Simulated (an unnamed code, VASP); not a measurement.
# BP: VASP beside the unnamed code

Contents of INCAR:

```
PREC     = Accurate       # precision mode
ENCUT    = 420            # plane-wave cutoff, eV
EDIFF    = 1E-6           # SCF threshold, eV
ISMEAR   = 0              # smearing method
SIGMA    = 0.04           # smearing width, eV
LREAL    = F              # projectors in reciprocal space
LASPH    = T              # aspherical terms in the spheres
NELM     = 120            # most SCF steps
ALGO     = Normal         # electronic algorithm
ISIF     = 2              # what is computed and relaxed
LWAVE    = F              # write WAVECAR
LCHARG   = T              # write CHGCAR
LDIPOL   = T            
IDIPOL   = 3            
DIPOL    = 0.5 0.5 0.598
GGA      = RE             # functional
IVDW     = 12             # dispersion correction
LELF     = T              # ELF
LVHAR    = T            
LVACPOTAV= T            
NBANDS   = 11             # bands
GGA_COMPAT= F            
NELMDL   = -8
```

File KPOINTS:

```
regular mesh
0
Gamma
  12 12 1
```

File POSCAR:

```
BP
1.0
    3.2131202519      0.0000000000      0.0000000000
   -1.6065601259      2.7826437636      0.0000000000
    0.0000000000      0.0000000000     18.2000000000
B P
1 1
Direct
    0.0000000000      0.0000000000      0.5981754502
    0.6666666667      0.3333333333      0.5977383616
```

Input for the unnamed code:

```yaml
crystal:
  lattice:
    - [3.2131202519, 0.0, 0.0]
    - [-1.6065601259, 2.7826437636, 0.0]
    - [0.0, 0.0, 18.2]
  atoms:
    - { symbol: B, position: [0.0, 0.0, 0.5981754502] }
    - { symbol: P, position: [0.6666666667, 0.3333333333, 0.5977383616] }
basis:
  ecutwfc: 420
kpoints:
  mp_grid: { grid: [12, 12, 1] }
hamiltonian:
  xc: revpbe
  dispersion: d3bj
  pseudopotentials: { kind: paw, paw: { folder: soft_1 } }
scf:
  occupations: { method: gaussian, width: 0.04 }
  n_extra_bands: 6
  max_iter: 160
output:
  forces: true
  eigenvalues: true
  write_density: true
  write_potential: true
  elf: true
  volumetric_format: npy
efield:
  axis: 3
  dipole_correction: true
```

Alike in both runs: task single point; functional revPBE; dispersion D3(BJ); k mesh 12 × 12 × 1; occupations gaussian, width 0.04 eV; no spin polarisation.

|  | VASP | unnamed code |
| --- | --- | --- |
| version | VASP 6.6.1 | unnamed code |
| potentials or method | VASP PAW PBE potentials, release 64 (B, P), cutoff 420 eV | scalar-relativistic, plane waves, PAW |
| valence electrons in the cell | 8 | 8 |

The unnamed code gave:

| Item | Value |
| --- | --- |
| gap on the k mesh at the Fermi level (eV) | 0.92 |
| least direct gap on the mesh (eV) | 0.92 |
| rms of the force components (eV/Å) | 0.011 |

Problem. Estimate VASP's values.

Solution. gap on the k mesh at the Fermi level (eV): 0.93; least direct gap on the mesh (eV): 0.93; rms of the force components (eV/Å): 0.011.

VASP's potentials were made for PBE, not for revPBE. Atom by atom the forces differ by 0.000 eV/Å (rms over components). The unnamed code's warnings: xc potential rough in thin density.

Cost of the runs:

- unnamed code: 1.6 s of wall time on 2 threads of an AMD EPYC 7R13 (Zen 3), started by `dft run input.yaml --threads 2 --pin off --max-ram 5120MiB --backend cpu --events-out ev --progress --plain --runs-dir out`.

Each time is that of a single run on a host shared with other jobs, which can slow it. A time includes anything else that the run computed. The unnamed code was a development build. These times show the scale of the cost.
